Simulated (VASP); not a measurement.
# BeSe2 (P6_3/mmc) in VASP: single point with PBE

Aim: the single point of BeSe2 with PBE.

Program: VASP 6.6.1. These are calculated values, not measurements. Logs are shortened: lines on timing, memory, paths and dates and some standing lists are left out, and cuts for length are marked.

**1. The cell of the first run**

Symmetry: P6_3/mmc, No. 194, hexagonal system. The conventional cell has a = 3.220 Å, b = 3.220 Å, c = 12.523 Å, α = 90.00°, β = 90.00°, γ = 120.00°. Within 3.3 Å of Be (site symmetry -6m2) lie 6 Se at 2.41 Å and 6 Be at 3.22 Å. Within 3.3 Å of Se (site symmetry 3m) lie 3 Be at 2.41 Å and 7 Se at 3.07 to 3.22 Å.

**2. Single point, PBE**

The input, INCAR:

```
  PREC = Accurate
  ENCUT = 600
  EDIFF = 1E-6
  ISMEAR = 0
  SIGMA = 0.1
  LREAL = F
  LASPH = T
  NELM = 120
  ALGO = Normal
  ISIF = 2
  LWAVE = F
  LCHARG = F
  GGA = PE
  NBANDS = 23
  GGA_COMPAT = F
```

The input, KPOINTS:

```
Automatic mesh
0
Gamma
  6 6 2
```

The input, POSCAR:

```
BeSe2
1.0
    3.2195195367      0.0000000000      0.0000000000
   -1.6097597684      2.7881857068      0.0000000000
    0.0000000000      0.0000000000     12.5226107713
Be Se
2 4
Direct
    0.3333333333      0.6666666667      0.2500000000
    0.6666666667      0.3333333333      0.7500000000
    0.3333333333      0.6666666667      0.6275000000
    0.6666666667      0.3333333333      0.1275000000
    0.3333333333      0.6666666667      0.8725000000
    0.6666666667      0.3333333333      0.3725000000
```

Potentials or basis: VASP PAW PBE potentials, release 64 (Be, Se).

The run is started by

```sh
$ cat potpaw_PBE.64/Be/POTCAR potpaw_PBE.64/Se/POTCAR > POTCAR
$ mpirun -np 1 vasp_std > vasp.out
```

OUTCAR:

```text
PREC = Accurate
   ENCUT = 600
   EDIFF = 1E-6
   ISMEAR = 0
   LREAL = F
   LASPH = T
   NELM = 120
   ISIF = 2
   GGA = PE

 ion  position               nearest neighbor table
   1  0.333  0.667  0.250-   4 2.41   6 2.41   4 2.41   6 2.41   4 2.41   6 2.41
   2  0.667  0.333  0.750-   3 2.41   5 2.41   3 2.41   5 2.41   3 2.41   5 2.41
   3  0.333  0.667  0.627-   2 2.41   2 2.41   2 2.41
   4  0.667  0.333  0.127-   1 2.41   1 2.41   1 2.41
   5  0.333  0.667  0.873-   2 2.41   2 2.41   2 2.41
   6  0.667  0.333  0.373-   1 2.41   1 2.41   1 2.41

  LATTYP: Found a hexagonal cell.
 ALAT       =     3.2195195367
 C/A-ratio  =     3.8895899306

  Lattice vectors:

 A1 = (   3.2195195367,   0.0000000000,   0.0000000000)
 A2 = (  -1.6097597684,   2.7881857068,   0.0000000000)
 A3 = (   0.0000000000,   0.0000000000,  12.5226107713)

Analysis of symmetry for initial positions (statically):
=====================================================================
 Subroutine PRICEL returns:
 Original cell was already a primitive cell.

 Routine SETGRP: Setting up the symmetry group for a
 hexagonal supercell.

 Subroutine GETGRP returns: Found 24 space group operations
 (whereof 12 operations were pure point group operations)
 out of a pool of 24 trial point group operations.

The static configuration has the point symmetry D_3d.
 The point group associated with its full space group is D_6h.

Analysis of symmetry for dynamics (positions and initial velocities):
=====================================================================
 Subroutine PRICEL returns:
 Original cell was already a primitive cell.

 Routine SETGRP: Setting up the symmetry group for a
 hexagonal supercell.

 Subroutine GETGRP returns: Found 24 space group operations
 (whereof 12 operations were pure point group operations)
 out of a pool of 24 trial point group operations.

The dynamic configuration has the point symmetry D_3d.
 The point group associated with its full space group is D_6h.

 Subroutine INISYM returns: Found 24 space group operations
 (whereof 12 operations are pure point group operations),
 and found     1 'primitive' translations

----------------------------------------------------------------------------------------

                                     Primitive cell

  volume of cell :     112.4107

  direct lattice vectors                    reciprocal lattice vectors
     3.219519537  0.000000000  0.000000000     0.310605352  0.179328084  0.000000000
    -1.609759768  2.788185707  0.000000000     0.000000000  0.358656168  0.000000000
     0.000000000  0.000000000 12.522610771     0.000000000  0.000000000  0.079855552

  length of vectors
     3.219519537  3.219519537 12.522610771     0.358656168  0.358656168  0.079855552

  position of ions in fractional coordinates (direct lattice)
     0.333333333  0.666666667  0.250000000
     0.666666667  0.333333333  0.750000000
     0.333333333  0.666666667  0.627500000
     0.666666667  0.333333333  0.127500000
     0.333333333  0.666666667  0.872500000
     0.666666667  0.333333333  0.372500000

  ion indices of the primitive-cell ions
   primitive index   ion index
                 1           1
                 2           2
                 3           3
                 4           4
                 5           5
                 6           6

----------------------------------------------------------------------------------------

 KPOINTS: Automatic mesh

Automatic generation of k-mesh.
 Grid dimensions read from file:
 generate k-points for:    6    6    2

 Generating k-lattice:

  Cartesian coordinates                     Fractional coordinates (reciprocal lattice)
     0.051767559  0.029888014  0.000000000     0.166666667 -0.000000000  0.000000000
     0.000000000  0.059776028  0.000000000     0.000000000  0.166666667  0.000000000
     0.000000000  0.000000000  0.039927776     0.000000000  0.000000000  0.500000000

  Length of vectors
     0.059776028  0.059776028  0.039927776

  Shift w.r.t. Gamma in fractional coordinates (k-lattice)
     0.000000000  0.000000000  0.000000000

 Subroutine IBZKPT returns following result:
 ===========================================

 Found     14 irreducible k-points:

 Following reciprocal coordinates:
            Coordinates               Weight
  0.000000  0.000000  0.000000      1.000000
  0.166667  0.000000  0.000000      6.000000
  0.333333  0.000000  0.000000      6.000000
  0.500000  0.000000  0.000000      3.000000
  0.166667  0.166667  0.000000      6.000000
  0.333333  0.166667  0.000000     12.000000
  0.333333  0.333333  0.000000      2.000000
  0.000000  0.000000  0.500000      1.000000
  0.166667  0.000000  0.500000      6.000000
  0.333333  0.000000  0.500000      6.000000
  0.500000  0.000000  0.500000      3.000000
  0.166667  0.166667  0.500000      6.000000
  0.333333  0.166667  0.500000     12.000000
  0.333333  0.333333  0.500000      2.000000
   k-points           NKPTS =     14   k-points in BZ     NKDIM =     14   number of bands    NBANDS=     23
   number of dos      NEDOS =    301   number of ions     NIONS =      6
   total plane-waves  NPLWV =  78400
   dimension x,y,z NGX =    28 NGY =   28 NGZ =  100
   dimension x,y,z NGXF=    56 NGYF=   56 NGZF=  200
   ions per type =               2   4
   NGX,Y,Z   is equivalent  to a cutoff of  14.46, 14.46, 13.28 a.u.
   NGXF,Y,Z  is equivalent  to a cutoff of  28.92, 28.92, 26.55 a.u.
 SYSTEM =  unknown system
   PREC   = accura    normal or accurate (medium, high low for compatibility)
   ISTART =      0    job   : 0-new  1-cont  2-samecut
   ICHARG =      2    charge: 1-file 2-atom 10-const
   ISPIN  =      1    spin polarized calculation?
   LNONCOLLINEAR =      F non collinear calculations
   LSORBIT =      F    spin-orbit coupling
   LASPH  =      T    aspherical Exc in radial PAW
   ENCUT  =  600.0 eV  44.10 Ry    6.64 a.u.   6.43  6.43 25.01*2*pi/ulx,y,z
   NELM   =    120;   NELMIN=  2; NELMDL= -5     # of ELM steps
   EDIFF  = 0.1E-05   stopping-criterion for ELM
   LREAL  =      F    real-space projection
   EDIFFG = 0.1E-04   stopping-criterion for IOM
   NSW    =      0    number of steps for IOM
   IBRION =     -1    ionic relax: 0-MD 1-quasi-New 2-CG
   NFREE  =      0    steps in history (QN), initial steepest desc. (CG)
   ISIF   =      2    stress and relaxation
   ISYM   =      2    0-nonsym 1-usesym 2-fastsym
   POTIM  = 0.5000    time-step for ionic-motion
   TEBEG  =    0.0;   TEEND  =   0.0 temperature during run
   PSTRESS=    0.0 pullay stress
   NELECT =      28.0000    total number of electrons
   NUPDOWN=      -1.0000    fix difference up-down
   EMIN   =  10.00;   EMAX   =-10.00  energy-range for DOS
   EFERMI =   0.00;   METHOD = LEGACY
   ISMEAR =     0;   SIGMA  =   0.10  broadening in eV -4-tet -1-fermi 0-gaus
   EFERMI_NEDOS =   21; number of points for ismear=-14 and -15
   IALGO  =     38    algorithm
   IMIX   =      4    mixing-type and parameters
     AMIX     =   0.40;   BMIX     =  1.00
     AMIX_MAG =   1.60;   BMIX_MAG =  1.00
  volume/ion in A,a.u.               =      18.74       126.43
  Fermi-wavevector in a.u.,A,eV,Ry     =   1.030050  1.946512 14.435821  1.061003
  Thomas-Fermi vector in A             =   2.164128
   LORBIT       =      0    0 simple, 1 ext, 2 COOP (PROOUT), +10 PAW based schemes
   GGA     = PE    functional components
   LHFCALC =     F    Hartree Fock is set to
   AEXX    =    0.0000 exact exchange contribution
   IVDW    =     0    specifies the selected vdW correction
   LEPSILON=     F    determine dielectric tensor
   LRPA    =     F    only Hartree local field effects (RPA)
 non-spin polarized calculation
 Gauss-broadening in eV      SIGMA  =   0.10
  energy-cutoff  :      600.00
  volume of cell :      112.41
 maximum number of plane-waves:      3788
 NGX is ok and might be reduce to    28

 number of electron      28.0000002 magnetization

 Free energy of the ion-electron system (eV)
  ---------------------------------------------------
  ext. energy  EPLUGINS =         0.00000000
  ---------------------------------------------------
  free energy    TOTEN  =       -21.02061650 eV

  energy without entropy =      -20.99281803  energy(sigma->0) =      -21.00671726

 E-fermi :   4.0606     XC(G=0):  -9.7651

 val. band max:        4.0040008641   @ k =   0.1667   0.1667   0.5000
 cond. band min:       4.0931346701   @ k =   0.5000   0.0000   0.0000
 fundamental gap:      0.0891338060
 Fermi energy:         4.0605617942

 k-point     1 :       0.0000    0.0000    0.0000
  band No.  band energies     occupation
      1     -10.8536      2.00000
      2     -10.6022      2.00000
      3      -9.8821      2.00000
      4      -9.4801      2.00000
      5      -2.1915      2.00000
      6      -0.6587      2.00000
[... 15 lines left out ...]
     22      10.5374      0.00000
     23      11.2441      0.00000

 k-point     2 :       0.1667    0.0000    0.0000
  band No.  band energies     occupation
      1     -10.4790      2.00000
      2     -10.2384      2.00000
      3      -9.5008      2.00000
      4      -9.1156      2.00000
      5      -1.8018      2.00000
      6      -0.3861      2.00000
[... 15 lines left out ...]
     22      11.2200      0.00000
     23      11.7002      0.00000

 k-point     3 :       0.3333    0.0000    0.0000
  band No.  band energies     occupation
      1      -9.5144      2.00000
      2      -9.3215      2.00000
      3      -8.5173      2.00000
      4      -8.2082      2.00000
      5      -1.0027      2.00000
      6      -0.7190      2.00000
[... 15 lines left out ...]
     22      10.5034      0.00000
     23      11.0536      0.00000

 k-point     4 :       0.5000    0.0000    0.0000
  band No.  band energies     occupation
      1      -8.8034      2.00000
      2      -8.7058      2.00000
      3      -7.7823      2.00000
      4      -7.6232      2.00000
      5      -2.3236      2.00000
      6      -2.2279      2.00000
[... 15 lines left out ...]
     22       9.8540      0.00000
     23      10.8302      0.00000

 k-point     5 :       0.1667    0.1667    0.0000
  band No.  band energies     occupation
      1      -9.7993      2.00000
      2      -9.5871      2.00000
      3      -8.8086      2.00000
      4      -8.4686      2.00000
      5      -1.0776      2.00000
      6      -0.2122      2.00000
[... 15 lines left out ...]
     22      11.5194      0.00000
     23      11.6603      0.00000

 k-point     6 :       0.3333    0.1667    0.0000
  band No.  band energies     occupation
      1      -8.8530      2.00000
      2      -8.7298      2.00000
      3      -7.8382      2.00000
      4      -7.6408      2.00000
      5      -1.6786      2.00000
      6      -1.5556      2.00000
[... 15 lines left out ...]
     22      11.0529      0.00000
     23      11.3678      0.00000

 k-point     7 :       0.3333    0.3333    0.0000
  band No.  band energies     occupation
      1      -8.4297      2.00000
      2      -8.4297      2.00000
      3      -7.3836      2.00000
      4      -7.3836      2.00000
      5      -1.1149      2.00000
      6      -1.1149      2.00000
[... 93 lines left out ...]
     22      10.2247      0.00000
     23      11.3198      0.00000

 k-point    11 :       0.5000    0.0000    0.5000
  band No.  band energies     occupation
      1      -8.7579      2.00000
      2      -8.7579      2.00000
      3      -7.6999      2.00000
      4      -7.6999      2.00000
      5      -2.2670      2.00000
      6      -2.2670      2.00000
[... 15 lines left out ...]
     22       9.3998      0.00000
     23      11.1539      0.00000

 k-point    12 :       0.1667    0.1667    0.5000
  band No.  band energies     occupation
      1      -9.7085      2.00000
      2      -9.7085      2.00000
      3      -8.6247      2.00000
      4      -8.6247      2.00000
      5      -0.6482      2.00000
      6      -0.6482      2.00000
[... 15 lines left out ...]
     22      11.0056      0.00000
     23      11.8590      0.00000

 k-point    13 :       0.3333    0.1667    0.5000
  band No.  band energies     occupation
      1      -8.7966      2.00000
      2      -8.7966      2.00000
      3      -7.7348      2.00000
      4      -7.7348      2.00000
      5      -1.6091      2.00000
      6      -1.6091      2.00000
[... 15 lines left out ...]
     22      10.4405      0.00000
     23      11.4769      0.00000

 k-point    14 :       0.3333    0.3333    0.5000
  band No.  band energies     occupation
      1      -8.4297      2.00000
      2      -8.4297      2.00000
      3      -7.3836      2.00000
      4      -7.3836      2.00000
      5      -1.0897      2.00000
      6      -1.0897      2.00000
[... 15 lines left out ...]
     22      10.7247      0.00000
     23      13.2768      0.00000

------------------------ aborting loop because EDIFF is reached ----------------------------------------

  FORCE on cell =-STRESS in cart. coord.  units (eV):
  Direction    XX          YY          ZZ          XY          YZ          ZX
  --------------------------------------------------------------------------------------
  -------------------------------------------------------------------------------------
  Total        0.6139793      0.6139793     -0.7815878     -0.0000000     -0.0000000      0.0000000
  in kB        8.7509802      8.7509802    -11.1398857     -0.0000000     -0.0000000      0.0000000
  external PRESSURE =       2.1206915 kB  Pullay stress =       0.0000000 kB

 VOLUME and BASIS-vectors are now :
 -----------------------------------------------------------------------------
  energy-cutoff  :      600.00
  volume of cell :      112.41
      direct lattice vectors                 reciprocal lattice vectors
     3.219519537  0.000000000  0.000000000     0.310605352  0.179328084  0.000000000
    -1.609759768  2.788185707  0.000000000     0.000000000  0.358656168  0.000000000
     0.000000000  0.000000000 12.522610771     0.000000000  0.000000000  0.079855552

 POSITION                                       TOTAL-FORCE (eV/Angst)
 -----------------------------------------------------------------------------------
     -0.00000      1.85879      3.13065        -0.000000      0.000000      0.000000
      1.60976      0.92940      9.39196         0.000000     -0.000000      0.000000
     -0.00000      1.85879      7.85794        -0.000000     -0.000000      0.023303
      1.60976      0.92940      1.59663        -0.000000      0.000000      0.023303
     -0.00000      1.85879     10.92598         0.000000      0.000000     -0.023303
      1.60976      0.92940      4.66467        -0.000000     -0.000000     -0.023303
 -----------------------------------------------------------------------------------
    total drift:                               -0.000000      0.000000      0.000000

  FREE ENERGIE OF THE ION-ELECTRON SYSTEM (eV)
  ---------------------------------------------------
  free  energy   TOTEN  =       -21.0206165004 eV

  energy  without entropy=      -20.9928180279  energy(sigma->0) =      -21.00671726
```

Run time: 49 s. Hardware: 1 thread of Intel Xeon 8481C, shared host; peak memory 0.26 GiB.

Results:

```yaml
Free_energy: -21.0206 eV
Pressure: 0.2 GPa
Largest_force: 0.023 eV/Å
Band_gap_on_the_k_mesh: zero (bands 14 and 15 overlap by 2.56 eV)
```

Forces on the atoms (eV/Å):
```
Be   0.000  0.000  0.000
Be   0.000  0.000  0.000
Se   0.000  0.000  0.023
Se   0.000  0.000  0.023
Se   0.000  0.000 -0.023
Se   0.000  0.000 -0.023
```

Levels at points of the mesh, in eV from the Fermi level:
```
           k point  band 11  band 12  band 13  band 14  band 15  band 16  band 17  band 18
(0.00, 0.00, 0.00)     0.89     0.89     1.79     1.79     1.93     1.93     4.81     6.36
(0.50, 0.00, 0.00)    -1.37    -1.20    -0.57     0.03     0.35     0.45     2.33     2.93
(0.00, 0.00, 0.50)     0.84     0.84     1.86     1.86     1.86     1.86     5.76     5.76
(0.50, 0.00, 0.50)    -1.29    -1.29    -0.18    -0.18     0.20     0.20     2.82     2.82
```

Caveat: the k points lie up to 0.38 Å⁻¹ apart, too coarse for converged energies and pressures of a metal; this functional lacks dispersion, which binds layers or chains, so the pressure and a relaxed spacing across them are unreliable.

The gap in the log of VASP goes by the Fermi energy; the results here count the filled bands.